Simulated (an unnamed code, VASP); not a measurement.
# One calculation of C, two programs

The input INCAR:

```
SYSTEM = C
PREC     = Accurate       ! precision mode
ENCUT    = 520            ! plane-wave cutoff, eV
EDIFF    = 1E-7           ! SCF threshold, eV
ISMEAR   = 0              ! smearing method
SIGMA    = 0.15           ! smearing width, eV
LREAL    = .False.        ! projectors in reciprocal space
LASPH    = .True.         ! aspherical terms in the spheres
NELM     = 60             ! most SCF steps
ALGO     = Normal         ! electronic algorithm
ISIF     = 2              ! what is computed and relaxed
LWAVE    = .False.        ! write WAVECAR
LCHARG   = .True.         ! write CHGCAR
GGA      = PE             ! functional
IVDW     = 12             ! dispersion correction
LELF     = .True.         ! ELF
LVHAR    = .True.       
NBANDS   = 11             ! bands
```

File KPOINTS:

```
regular mesh
0
Gamma
  30 30 8
  0 0 0
```

The input POSCAR:

```
C
1.0
    2.4561701622      0.0000000000      0.0000000000
   -1.2280850811      2.1271057565      0.0000000000
    0.0000000000      0.0000000000      8.5238033600
C
2
Direct
    0.4038516889      0.8077033777      0.0000000000
    0.6666666667      0.3333333333      0.0000000000
```

Input for the unnamed code:

```yaml
crystal:
  lattice:
    - [2.4561701622, 0.0, 0.0]
    - [-1.2280850811, 2.1271057565, 0.0]
    - [0.0, 0.0, 8.52380336]
  atoms:
    - { symbol: C, position: [0.4038516889, 0.8077033777, 0.0] }
    - { symbol: C, position: [0.6666666667, 0.3333333333, 0.0] }
basis:
  ecutwfc: 420
kpoints:
  mp_grid: { grid: [30, 30, 8] }
hamiltonian:
  xc: pbe
  dispersion: d3bj
scf:
  occupations: { method: gaussian, width: 0.15 }
output:
  forces: true
  stress: true
  eigenvalues: true
  write_density: true
  write_potential: true
  elf: true
  volumetric_format: npy
```

Alike in both runs: task single point; functional PBE; dispersion D3(BJ); k mesh 30 × 30 × 8; occupations gaussian, width 0.15 eV; no spin polarisation.

```csv
,VASP,unnamed code
version,VASP 6.6.1,unnamed code
potentials or method,"VASP PAW PBE potentials, release 64 (C)","scalar-relativistic, plane waves, PAW"
plane-wave cutoff (eV),520,420
valence electrons in the cell,8,8
```

```tsv
	VASP	unnamed code	unnamed code less VASP
gap on the k mesh at the Fermi level (eV)	none	none	-
rms of the force components (eV/Å)	15.349	15.154	-0.1945
```

Atom by atom the forces differ by 0.194 eV/Å (rms over components). A gap of «none» marks a metal or a gap that the smearing closes. The unnamed code's warnings: xc potential rough in thin density.

Cost of the runs:

- unnamed code: 64 s of wall time on 1 thread of an Intel Xeon at 2.5 GHz (Skylake/Cascade Lake), started by `dft run input.yaml --threads 1 --pin off --max-ram 2560MiB --backend cpu --events-out ev --progress --plain --runs-dir out`.

Each run was timed once on a host shared with other jobs, which can slow it. A time includes anything else that the run computed. The unnamed code was a development build. These times show the scale of the cost.
